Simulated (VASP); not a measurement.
# Ta (Im-3m) in VASP: further runs

The runs below take Ta through single point, with r2SCAN.

Everything below comes from runs of VASP 6.6.1. Logs are shortened: lines on timing, memory, paths and dates and some standing lists are left out, and cuts for length are marked.

## 1. The cell of the first run

The structure is cubic, space group Im-3m (No. 229). The conventional cell has a = 3.295 Å, b = 3.295 Å, c = 3.295 Å, α = 90.00°, β = 90.00°, γ = 90.00°. Within 3.8 Å of Ta (site symmetry m-3m) lie 14 Ta at 2.85 to 3.29 Å.

## 2. Single point, r2SCAN

Input file POSCAR:

```
Ta
1.0
   -1.6473591854      1.6473591854      1.6473591854
    1.6473591854     -1.6473591854      1.6473591854
    1.6473591854      1.6473591854     -1.6473591854
Ta
1
Direct
    0.0000000000      0.0000000000      0.0000000000
```

Input file INCAR.step1:

```
PREC = Accurate
ENCUT = 520
ISMEAR = -1
SIGMA = 0.08
LREAL = F
LASPH = T
NELM = 100
NBANDS = 12
GGA = PE
ALGO = Normal
EDIFF = 1E-4
LWAVE = T
LCHARG = F
```

Input file INCAR.step2:

```
PREC = Accurate
ENCUT = 520
EDIFF = 1E-6
ISMEAR = -1
SIGMA = 0.08
LREAL = F
LASPH = T
NELM = 100
ALGO = Normal
ISIF = 2
LWAVE = F
LCHARG = F
METAGGA = R2SCAN
LMIXTAU = T
NBANDS = 12
ISTART = 1
```

Input file KPOINTS:

```
Automatic mesh
0
Gamma
  24 24 24
```

Potentials or basis: VASP PAW PBE potentials, release 64 (Ta_pv).

On the command line:

```sh
> cat potpaw_PBE.64/Ta_pv/POTCAR > POTCAR
> cp INCAR.step1 INCAR
> mpirun -np 1 vasp_std > vasp.out
> cp INCAR.step2 INCAR
> mpirun -np 1 vasp_std > vasp.out
```

OUTCAR:

```text
PREC = Accurate
   ENCUT = 520
   EDIFF = 1E-6
   ISMEAR = -1
   LREAL = F
   LASPH = T
   NELM = 100
   ISIF = 2
   METAGGA = R2SCAN
   ISTART = 1

 ion  position               nearest neighbor table
   1  0.000  0.000  0.000-

  LATTYP: Found a body centered cubic cell.
 ALAT       =     3.2947183708

  Lattice vectors:

 A1 = (  -1.6473591854,   1.6473591854,   1.6473591854)
 A2 = (   1.6473591854,  -1.6473591854,   1.6473591854)
 A3 = (   1.6473591854,   1.6473591854,  -1.6473591854)

Analysis of symmetry for initial positions (statically):
=====================================================================
 Subroutine PRICEL returns:
 Original cell was already a primitive cell.

 Routine SETGRP: Setting up the symmetry group for a
 body centered cubic supercell.

 Subroutine GETGRP returns: Found 48 space group operations
 (whereof 48 operations were pure point group operations)
 out of a pool of 48 trial point group operations.

The static configuration has the point symmetry O_h .

Analysis of symmetry for dynamics (positions and initial velocities):
=====================================================================
 Subroutine PRICEL returns:
 Original cell was already a primitive cell.

 Routine SETGRP: Setting up the symmetry group for a
 body centered cubic supercell.

 Subroutine GETGRP returns: Found 48 space group operations
 (whereof 48 operations were pure point group operations)
 out of a pool of 48 trial point group operations.

The dynamic configuration has the point symmetry O_h .

 Subroutine INISYM returns: Found 48 space group operations
 (whereof 48 operations are pure point group operations),
 and found     1 'primitive' translations

----------------------------------------------------------------------------------------

                                     Primitive cell

  volume of cell :      17.8824

  direct lattice vectors                    reciprocal lattice vectors
    -1.647359185  1.647359185  1.647359185     0.000000000  0.303516079  0.303516079
     1.647359185 -1.647359185  1.647359185     0.303516079  0.000000000  0.303516079
     1.647359185  1.647359185 -1.647359185     0.303516079  0.303516079  0.000000000

  length of vectors
     2.853309807  2.853309807  2.853309807     0.429236555  0.429236555  0.429236555

  position of ions in fractional coordinates (direct lattice)
     0.000000000  0.000000000  0.000000000

  ion indices of the primitive-cell ions
   primitive index   ion index
                 1           1

----------------------------------------------------------------------------------------

 KPOINTS: Automatic mesh

Automatic generation of k-mesh.
 Grid dimensions read from file:
 generate k-points for:   24   24   24

 Generating k-lattice:

  Cartesian coordinates                     Fractional coordinates (reciprocal lattice)
     0.000000000  0.012646503  0.012646503     0.041666667  0.000000000  0.000000000
     0.012646503  0.000000000  0.012646503     0.000000000  0.041666667  0.000000000
     0.012646503  0.012646503  0.000000000     0.000000000  0.000000000  0.041666667

  Length of vectors
     0.017884856  0.017884856  0.017884856

  Shift w.r.t. Gamma in fractional coordinates (k-lattice)
     0.000000000  0.000000000  0.000000000

 Subroutine IBZKPT returns following result:
 ===========================================

 Found    413 irreducible k-points:

 Following reciprocal coordinates:
            Coordinates               Weight
  0.000000  0.000000  0.000000      1.000000
  0.041667  0.000000  0.000000     12.000000
  0.083333  0.000000  0.000000     12.000000
  0.125000  0.000000  0.000000     12.000000
  0.166667  0.000000  0.000000     12.000000
  0.208333  0.000000  0.000000     12.000000
[... 16 lines left out ...]
  0.416667  0.041667 -0.000000     48.000000
  0.458333  0.041667  0.000000     48.000000
 [... further k-points ...]
   k-points           NKPTS =    413   k-points in BZ     NKDIM =    413   number of bands    NBANDS=     12
   number of dos      NEDOS =    301   number of ions     NIONS =      1
   total plane-waves  NPLWV =  13824
   dimension x,y,z NGX =    24 NGY =   24 NGZ =   24
   dimension x,y,z NGXF=    48 NGYF=   48 NGZF=   48
   ions per type =               1
   NGX,Y,Z   is equivalent  to a cutoff of  13.98, 13.98, 13.98 a.u.
   NGXF,Y,Z  is equivalent  to a cutoff of  27.97, 27.97, 27.97 a.u.
 SYSTEM =  unknown system
   PREC   = accura    normal or accurate (medium, high low for compatibility)
   ISTART =      1    job   : 0-new  1-cont  2-samecut
   ICHARG =      0    charge: 1-file 2-atom 10-const
   ISPIN  =      1    spin polarized calculation?
   LNONCOLLINEAR =      F non collinear calculations
   LSORBIT =      F    spin-orbit coupling
   LASPH  =      T    aspherical Exc in radial PAW
   ENCUT  =  520.0 eV  38.22 Ry    6.18 a.u.   5.31  5.31  5.31*2*pi/ulx,y,z
   NELM   =    100;   NELMIN=  2; NELMDL=  0     # of ELM steps
   EDIFF  = 0.1E-05   stopping-criterion for ELM
   LREAL  =      F    real-space projection
   EDIFFG = 0.1E-04   stopping-criterion for IOM
   NSW    =      0    number of steps for IOM
   IBRION =     -1    ionic relax: 0-MD 1-quasi-New 2-CG
   NFREE  =      0    steps in history (QN), initial steepest desc. (CG)
   ISIF   =      2    stress and relaxation
   ISYM   =      2    0-nonsym 1-usesym 2-fastsym
   POTIM  = 0.5000    time-step for ionic-motion
   TEBEG  =    0.0;   TEEND  =   0.0 temperature during run
   PSTRESS=    0.0 pullay stress
   NELECT =      11.0000    total number of electrons
   NUPDOWN=      -1.0000    fix difference up-down
   EMIN   =  10.00;   EMAX   =-10.00  energy-range for DOS
   EFERMI =   0.00;   METHOD = LEGACY
   ISMEAR =    -1;   SIGMA  =   0.08  broadening in eV -4-tet -1-fermi 0-gaus
   EFERMI_NEDOS =   21; number of points for ismear=-14 and -15
   IALGO  =     38    algorithm
   IMIX   =      4    mixing-type and parameters
     AMIX     =   0.40;   BMIX     =  1.00
     AMIX_MAG =   1.60;   BMIX_MAG =  1.00
  volume/ion in A,a.u.               =      17.88       120.68
  Fermi-wavevector in a.u.,A,eV,Ry     =   1.392293  2.631053 26.374634  1.938481
  Thomas-Fermi vector in A             =   2.516050
   LORBIT       =      0    0 simple, 1 ext, 2 COOP (PROOUT), +10 PAW based schemes
   METAGGA = R2SCAN    functional components
   LHFCALC =     F    Hartree Fock is set to
   AEXX    =    0.0000 exact exchange contribution
   IVDW    =     0    specifies the selected vdW correction
   LEPSILON=     F    determine dielectric tensor
   LRPA    =     F    only Hartree local field effects (RPA)
 non-spin polarized calculation
  energy-cutoff  :      520.00
  volume of cell :       17.88
 maximum number of plane-waves:       496
 NGX is ok and might be reduce to    24

 number of electron      11.0000002 magnetization

 Free energy of the ion-electron system (eV)
  ---------------------------------------------------
  ext. energy  EPLUGINS =         0.00000000
  ---------------------------------------------------
  free energy    TOTEN  =       -48.59066639 eV

  energy without entropy =      -48.56421440  energy(sigma->0) =      -48.57744039

 E-fermi :   5.3829     XC(G=0): -13.8132

 val. band max:        5.3802024981   @ k =  -0.4167   0.4583   0.1667
 cond. band min:       5.3861809539   @ k =  -0.1667   0.2500   0.0417
 fundamental gap:      0.0059784558
 Fermi energy:         5.3829254708

 k-point     1 :       0.0000    0.0000    0.0000
  band No.  band energies     occupation
      1     -28.8082      2.00000
      2     -28.8082      2.00000
      3     -28.8082      2.00000
      4      -2.9739      2.00000
      5       6.2252      0.00005
      6       6.2252      0.00005
      7       6.2252      0.00005
      8       9.7393      0.00000
      9       9.7393      0.00000
     10      17.5293      0.00000
     11      21.1955      0.00000
     12      21.1955      0.00000

 k-point     2 :       0.0417    0.0000    0.0000
  band No.  band energies     occupation
      1     -28.8318      2.00000
      2     -28.8153      2.00000
      3     -28.8083      2.00000
      4      -2.8915      2.00000
      5       6.1701      0.00011
      6       6.2095      0.00007
      7       6.3048      0.00002
      8       9.6454      0.00000
      9       9.7384      0.00000
     10      17.5293      0.00000
     11      21.2710      0.00000
     12      21.3403      0.00000

 k-point     3 :       0.0833    0.0000    0.0000
  band No.  band energies     occupation
      1     -28.9005      2.00000
      2     -28.8362      2.00000
      3     -28.8087      2.00000
      4      -2.6492      2.00000
      5       6.0126      0.00076
      6       6.1512      0.00013
      7       6.5423      0.00000
      8       9.4144      0.00000
      9       9.7386      0.00000
     10      17.5293      0.00000
     11      21.4777      0.00000
     12      21.7660      0.00000
[... 286 lines left out ...]
 k-point    23 :       0.4167    0.0417   -0.0000
  band No.  band energies     occupation
      1     -30.0225      2.00000
      2     -29.2032      2.00000
      3     -28.8257      2.00000
      4       0.8395      2.00000
      5       3.8775      2.00000
      6       6.3846      0.00001
      7       9.6245      0.00000
      8      10.6440      0.00000
      9      13.0772      0.00000
     10      17.5183      0.00000
     11      18.1963      0.00000
     12      18.4564      0.00000

 k-point    24 :       0.4583    0.0417    0.0000
  band No.  band energies     occupation
      1     -30.0610      2.00000
      2     -29.2168      2.00000
      3     -28.8261      2.00000
      4       0.8505      2.00000
      5       3.8140      2.00000
      6       6.7308      0.00000
      7       9.5891      0.00000
      8      10.7336      0.00000
      9      13.5494      0.00000
     10      17.5031      0.00000
     11      17.8488      0.00000
     12      18.1337      0.00000

 [... further k-points ...]

------------------------ aborting loop because EDIFF is reached ----------------------------------------

  FORCE on cell =-STRESS in cart. coord.  units (eV):
  Direction    XX          YY          ZZ          XY          YZ          ZX
  --------------------------------------------------------------------------------------
  -------------------------------------------------------------------------------------
  Total        0.2991105      0.2991105      0.2991105     -0.0000000     -0.0000000      0.0000000
  in kB       26.7989250     26.7989250     26.7989250     -0.0000000     -0.0000000      0.0000000
  external PRESSURE =      26.7989250 kB  Pullay stress =       0.0000000 kB

 VOLUME and BASIS-vectors are now :
 -----------------------------------------------------------------------------
  energy-cutoff  :      520.00
  volume of cell :       17.88
      direct lattice vectors                 reciprocal lattice vectors
    -1.647359185  1.647359185  1.647359185     0.000000000  0.303516079  0.303516079
     1.647359185 -1.647359185  1.647359185     0.303516079  0.000000000  0.303516079
     1.647359185  1.647359185 -1.647359185     0.303516079  0.303516079  0.000000000

 POSITION                                       TOTAL-FORCE (eV/Angst)
 -----------------------------------------------------------------------------------
      0.00000      0.00000      0.00000        -0.000000     -0.000000     -0.000000
 -----------------------------------------------------------------------------------
    total drift:                               -0.000000      0.000000      0.000000

  FREE ENERGIE OF THE ION-ELECTRON SYSTEM (eV)
  ---------------------------------------------------
  free  energy   TOTEN  =       -48.5906663909 eV

  energy  without entropy=      -48.5642143964  energy(sigma->0) =      -48.57744039
```

Wall time 8.6 min (1 thread of AMD EPYC 7R43 (Zen 3), shared host); peak memory 0.18 GiB.

What came out:

| Quantity | Value |
| --- | --- |
| Free energy | -48.5907 eV |
| Pressure | 2.7 GPa |
| Band gap on the k mesh | zero (an odd number of electrons rules out a gap without spin polarisation) |

Caveat: the PAW data sets were made with another functional, which shifts forces and pressure a little; spin-orbit coupling is left out, which moves the levels of the heavy elements.

(Part 1 of 2 ends here.)
